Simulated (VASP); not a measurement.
# SnTe3 in VASP: settings compared

SnTe3 is run at these levels: PBE, PBEsol; tasks: single point.

Everything below comes from runs of VASP 6.6.1. Logs are shortened: lines on timing, memory, paths and dates and some standing lists are left out, and cuts for length are marked.

**1. The cell of the first run**

The typed cell holds 4 atoms: a = 5.461 Å, b = 5.461 Å, c = 5.461 Å, α = 60.00°, β = 60.00°, γ = 60.00°.

**2. Single point, PBE (atoms moved at random)**

Contents of INCAR:

```
  PREC = Accurate
  ENCUT = 520
  EDIFF = 1E-7
  ISMEAR = -1
  SIGMA = 0.05
  LREAL = False
  LASPH = True
  NELM = 60
  ALGO = Normal
  ISIF = 2
  LWAVE = False
  LCHARG = True
  GGA = PE
  LELF = True
  LVHAR = True
  NBANDS = 24
```

Contents of KPOINTS:

```
regular mesh
0
Gamma
  6 6 6
```

Contents of POSCAR:

```
SnTe3
1.0
    0.0000000000      3.8612190000      3.8612190000
    3.8612190000      0.0000000000      3.8612190000
    3.8612190000      3.8612190000      0.0000000000
Te Sn
3 1
Direct
    0.5007980000      0.5096270000      0.4881580000
    0.7532820000      0.7468250000      0.7493670000
    0.2405010000      0.2563630000      0.2558820000
   -0.0002900000      0.0001040000     -0.0006580000
```

Potentials or basis: VASP PAW PBE potentials, release 64 (Te, Sn_d).

On the command line:

```bash
cat potpaw_PBE.64/Te/POTCAR potpaw_PBE.64/Sn_d/POTCAR > POTCAR
mpirun -np 1 vasp_std > vasp.out
```

OUTCAR:

```text
PREC = Accurate
   ENCUT = 520
   EDIFF = 1E-7
   ISMEAR = -1
   LREAL = False
   LASPH = True
   NELM = 60
   ISIF = 2
   GGA = PE

 ion  position               nearest neighbor table
   1  0.501  0.510  0.488-   2 3.29   3 3.30   3 3.33   3 3.33   2 3.33   2 3.35   2 3.40   3 3.42

   2  0.753  0.747  0.749-   1 3.29   4 3.33   1 3.33   4 3.34   4 3.34   1 3.35   4 3.36   1 3.40

   3  0.241  0.256  0.256-   1 3.30   4 3.32   4 3.32   1 3.33   1 3.33   4 3.36   4 3.39   1 3.42

   4  1.000  0.000  0.999-   3 3.32   3 3.32   2 3.33   2 3.34   2 3.34   2 3.36   3 3.36   3 3.39

  LATTYP: Found a face centered cubic cell.
 ALAT       =     7.7224380000

  Lattice vectors:

 A1 = (   0.0000000000,   3.8612190000,   3.8612190000)
 A2 = (   3.8612190000,   0.0000000000,   3.8612190000)
 A3 = (   3.8612190000,   3.8612190000,   0.0000000000)

Analysis of symmetry for initial positions (statically):
=====================================================================
 Subroutine PRICEL returns:
 Original cell was already a primitive cell.

 Routine SETGRP: Setting up the symmetry group for a
 face centered cubic supercell.

 Subroutine GETGRP returns: Found  1 space group operations
 (whereof  1 operations were pure point group operations)
 out of a pool of 48 trial point group operations.

The static configuration has the point symmetry C_1 .

Analysis of symmetry for dynamics (positions and initial velocities):
=====================================================================
 Subroutine PRICEL returns:
 Original cell was already a primitive cell.

 Routine SETGRP: Setting up the symmetry group for a
 face centered cubic supercell.

 Subroutine GETGRP returns: Found  1 space group operations
 (whereof  1 operations were pure point group operations)
 out of a pool of 48 trial point group operations.

The dynamic configuration has the point symmetry C_1 .

 Subroutine INISYM returns: Found  1 space group operations
 (whereof  1 operations are pure point group operations),
 and found     1 'primitive' translations

----------------------------------------------------------------------------------------

                                     Primitive cell

  volume of cell :     115.1339

[... 89 lines left out ...]
   LASPH  =      T    aspherical Exc in radial PAW
   ENCUT  =  520.0 eV  38.22 Ry    6.18 a.u.  10.15 10.15 10.15*2*pi/ulx,y,z
   NELM   =     60;   NELMIN=  2; NELMDL= -5     # of ELM steps
   EDIFF  = 0.1E-06   stopping-criterion for ELM
   LREAL  =      F    real-space projection
   EDIFFG = 0.1E-05   stopping-criterion for IOM
   NSW    =      0    number of steps for IOM
   IBRION =     -1    ionic relax: 0-MD 1-quasi-New 2-CG
   NFREE  =      0    steps in history (QN), initial steepest desc. (CG)
   ISIF   =      2    stress and relaxation
   ISYM   =      2    0-nonsym 1-usesym 2-fastsym
   POTIM  = 0.5000    time-step for ionic-motion
   TEBEG  =    0.0;   TEEND  =   0.0 temperature during run
   PSTRESS=    0.0 pullay stress
   NELECT =      32.0000    total number of electrons
   NUPDOWN=      -1.0000    fix difference up-down
   EMIN   =  10.00;   EMAX   =-10.00  energy-range for DOS
   EFERMI =   0.00;   METHOD = LEGACY
   ISMEAR =    -1;   SIGMA  =   0.05  broadening in eV -4-tet -1-fermi 0-gaus
   EFERMI_NEDOS =   21; number of points for ismear=-14 and -15
   IALGO  =     38    algorithm
   IMIX   =      4    mixing-type and parameters
     AMIX     =   0.40;   BMIX     =  1.00
     AMIX_MAG =   1.60;   BMIX_MAG =  1.00
  volume/ion in A,a.u.               =      28.78       194.24
  Fermi-wavevector in a.u.,A,eV,Ry     =   1.068375  2.018936 15.530032  1.141425
  Thomas-Fermi vector in A             =   2.204021
   LORBIT       =      0    0 simple, 1 ext, 2 COOP (PROOUT), +10 PAW based schemes
   GGA     = PE    functional components
   LHFCALC =     F    Hartree Fock is set to
   AEXX    =    0.0000 exact exchange contribution
   IVDW    =     0    specifies the selected vdW correction
   LEPSILON=     F    determine dielectric tensor
   LRPA    =     F    only Hartree local field effects (RPA)
 non-spin polarized calculation
  energy-cutoff  :      520.00
  volume of cell :      115.13
 maximum number of plane-waves:      3138
 NGX is ok and might be reduce to    42
   NGX = 21   NGY = 21   NGZ = 21

 number of electron      31.9999998 magnetization

 Free energy of the ion-electron system (eV)
  ---------------------------------------------------
  ext. energy  EPLUGINS =         0.00000000
  ---------------------------------------------------
  free energy    TOTEN  =       -12.62688119 eV

  energy without entropy =      -12.59281421  energy(sigma->0) =      -12.60984770

 E-fermi :   7.7067     XC(G=0): -10.0315

 val. band max:        7.7017957561   @ k =   0.3333   0.0000   0.5000
 cond. band min:       7.7099649185   @ k =  -0.1667   0.1667   0.0000
 fundamental gap:      0.0081691624
 Fermi energy:         7.7067212410

 k-point     1 :       0.0000    0.0000    0.0000
  band No.  band energies     occupation
      1     -13.9083      2.00000
      2     -13.9075      2.00000
      3     -13.9059      2.00000
      4     -13.9036      2.00000
      5     -13.9031      2.00000
      6      -5.7530      2.00000
[... 637 lines left out ...]
     23      14.0674      0.00000
     24      15.8988      0.00000

 [... further k-points ...]

------------------------ aborting loop because EDIFF is reached ----------------------------------------

  FORCE on cell =-STRESS in cart. coord.  units (eV):
  Direction    XX          YY          ZZ          XY          YZ          ZX
  --------------------------------------------------------------------------------------
  -------------------------------------------------------------------------------------
  Total        0.0962605      0.0576498      0.0494189      0.0196372     -0.2263835      0.0934177
  in kB        1.3395394      0.8022416      0.6877024      0.2732665     -3.1503016      1.2999787
  external PRESSURE =       0.9431611 kB  Pullay stress =       0.0000000 kB

 VOLUME and BASIS-vectors are now :
 -----------------------------------------------------------------------------
  energy-cutoff  :      520.00
  volume of cell :      115.13
      direct lattice vectors                 reciprocal lattice vectors
     0.000000000  3.861219000  3.861219000    -0.129492785  0.129492785  0.129492785
     3.861219000  0.000000000  3.861219000     0.129492785 -0.129492785  0.129492785
     3.861219000  3.861219000  0.000000000     0.129492785  0.129492785 -0.129492785

 POSITION                                       TOTAL-FORCE (eV/Angst)
 -----------------------------------------------------------------------------------
      3.85267      3.81858      3.90147        -0.039847     -0.023043      0.031610
      5.77712      5.80206      5.79224         0.067702      0.025450     -0.055456
      1.97789      1.91664      1.91850        -0.010682      0.051866     -0.035600
      3.85908      7.71878      3.86050        -0.017173     -0.054273      0.059446
 -----------------------------------------------------------------------------------
    total drift:                               -0.000025     -0.000024     -0.000009

  FREE ENERGIE OF THE ION-ELECTRON SYSTEM (eV)
  ---------------------------------------------------
  free  energy   TOTEN  =       -12.6268811935 eV

  energy  without entropy=      -12.5928142097  energy(sigma->0) =      -12.60984770
```

OSZICAR:

```text
N       E                     dE             d eps       ncg     rms          rms(c)
DAV:   1     0.229001830111E+03    0.22900E+03   -0.13240E+04  5424   0.135E+03
DAV:   2     0.126213193381E+02   -0.21638E+03   -0.20417E+03  5632   0.351E+02
DAV:   3    -0.117193584114E+02   -0.24341E+02   -0.23232E+02  6736   0.103E+02
DAV:   4    -0.126510647058E+02   -0.93171E+00   -0.92882E+00  6392   0.212E+01
DAV:   5    -0.126866484860E+02   -0.35584E-01   -0.35582E-01  8152   0.446E+00    0.995E+00
DAV:   6    -0.126247537541E+02    0.61895E-01   -0.13209E-01  7288   0.225E+00    0.631E+00
DAV:   7    -0.126264826113E+02   -0.17289E-02   -0.44042E-02  6880   0.120E+00    0.195E+00
DAV:   8    -0.126269512912E+02   -0.46868E-03   -0.32097E-03  6536   0.327E-01    0.441E-01
DAV:   9    -0.126268952779E+02    0.56013E-04   -0.49480E-04  7352   0.191E-01    0.209E-01
DAV:  10    -0.126268889441E+02    0.63339E-05   -0.81993E-05  6552   0.569E-02    0.342E-02
DAV:  11    -0.126268822929E+02    0.66511E-05   -0.15827E-05  7112   0.402E-02    0.139E-02
DAV:  12    -0.126268812117E+02    0.10813E-05   -0.15170E-06  6696   0.778E-03    0.105E-02
DAV:  13    -0.126268811935E+02    0.18210E-07   -0.75777E-08  5088   0.170E-03
   1 F= -.12626881E+02 E0= -.12609848E+02  d E =-.340670E-01
```

Run time: 4.3 min. Hardware: 1 thread of Intel Xeon Platinum 8375C at 2.90GHz (Ice Lake), shared host; peak memory 0.45 GiB.

Results:

```
Free energy            : -12.6269 eV
Pressure               : 0.1 GPa
Largest force          : 0.091 eV/Å
Band gap on the k mesh : zero (band 16 reaches 8.12 eV, above the bottom of band 17 at 5.87 eV)
```

Forces in eV/Å, atoms in the order of the input:
```
Te  -0.040 -0.023  0.032
Te   0.068  0.025 -0.055
Te  -0.011  0.052 -0.036
Sn  -0.017 -0.054  0.059
```

Stress tensor (GPa, compression positive):
```
 0.13  0.03  0.13
 0.03  0.08 -0.32
 0.13 -0.32  0.07
```

Levels at points of the mesh, in eV from the Fermi level:
```csv
k point,band 12,band 13,band 14,band 15,band 16,band 17,band 18,band 19,band 20,band 21
"(0.00, 0.00, 0.00)",-3.37,-3.26,-3.15,-3.07,-1.94,-1.83,-1.69,3.09,3.09,4.07
"(0.50, 0.00, 0.00)",-3.42,-3.32,-2.07,-1.90,0.32,0.36,1.26,1.82,1.92,3.30
"(0.00, 0.50, 0.00)",-3.49,-3.35,-1.98,-1.92,0.41,0.47,1.26,1.75,1.88,3.39
"(0.00, 0.00, 0.50)",-3.50,-3.34,-2.02,-1.90,0.39,0.46,1.29,1.75,1.88,3.38
"(0.50, 0.50, 0.50)",-3.48,-3.30,-2.03,-1.91,0.34,0.42,1.26,1.77,1.92,3.34
"(0.50, 0.50, 0.00)",-1.55,-0.94,-0.58,-0.57,0.00,0.19,0.24,2.13,3.29,3.31
"(0.00, 0.50, 0.50)",-1.55,-0.94,-0.59,-0.56,0.05,0.15,0.24,2.12,3.27,3.33
"(0.50, 0.00, 0.50)",-1.55,-0.94,-0.57,-0.57,0.01,0.18,0.24,2.12,3.29,3.31
```

Caveat: the cell differs from its parent crystal (atoms moved at random); spin-orbit coupling is left out, which moves the levels of the heavy elements.

**3. Single point, PBEsol**

Contents of INCAR:

```
PREC = Accurate
ENCUT = 520
EDIFF = 1E-7
ISMEAR = -1
SIGMA = 0.03
LREAL = F
LASPH = T
NELM = 60
ALGO = Normal
ISIF = 2
LWAVE = F
LCHARG = T
GGA = PS
LELF = T
LVHAR = T
NBANDS = 24
```

Contents of KPOINTS:

```
regular mesh
0
Gamma
  4 4 4
```

Contents of POSCAR:

```
SnTe3
1.0
    0.0000000000      3.8612190000      3.8612190000
    3.8612190000      0.0000000000      3.8612190000
    3.8612190000      3.8612190000      0.0000000000
Te Sn
3 1
Direct
    0.5000000000      0.5000000000      0.5000000000
    0.7500000000      0.7500000000      0.7500000000
    0.2500000000      0.2500000000      0.2500000000
    0.0000000000      0.0000000000      0.0000000000
```

Potentials or basis: VASP PAW PBE potentials, release 64 (Te, Sn_d).

On the command line:

```bash
cat potpaw_PBE.64/Te/POTCAR potpaw_PBE.64/Sn_d/POTCAR > POTCAR
mpirun -np 1 vasp_std > vasp.out
```

Wall time 17 s (1 thread of Intel Xeon 6975P-C (Granite Rapids), shared host); peak memory 0.25 GiB.

Results (log left out):

```
Free energy            : -14.3779 eV
Pressure               : -2.7 GPa
Band gap on the k mesh : zero (band 16 reaches 7.95 eV, above the bottom of band 17 at 5.74 eV)
```

Levels at points of the mesh, in eV from the Fermi level:
```csv
k point,band 13,band 14,band 15,band 16,band 17,band 18,band 19,band 20
"(0.00, 0.00, 0.00)",-3.36,-3.36,-3.36,-1.89,-1.89,-1.89,2.98,2.98
"(0.50, 0.00, 0.00)",-3.48,-2.10,-1.99,0.32,0.32,1.22,1.73,1.73
"(0.50, 0.50, 0.00)",-1.01,-0.62,-0.62,0.00,0.10,0.10,2.03,3.22
```

Caveat: the PAW data sets were made with another functional, which shifts forces and pressure a little; spin-orbit coupling is left out, which moves the levels of the heavy elements.
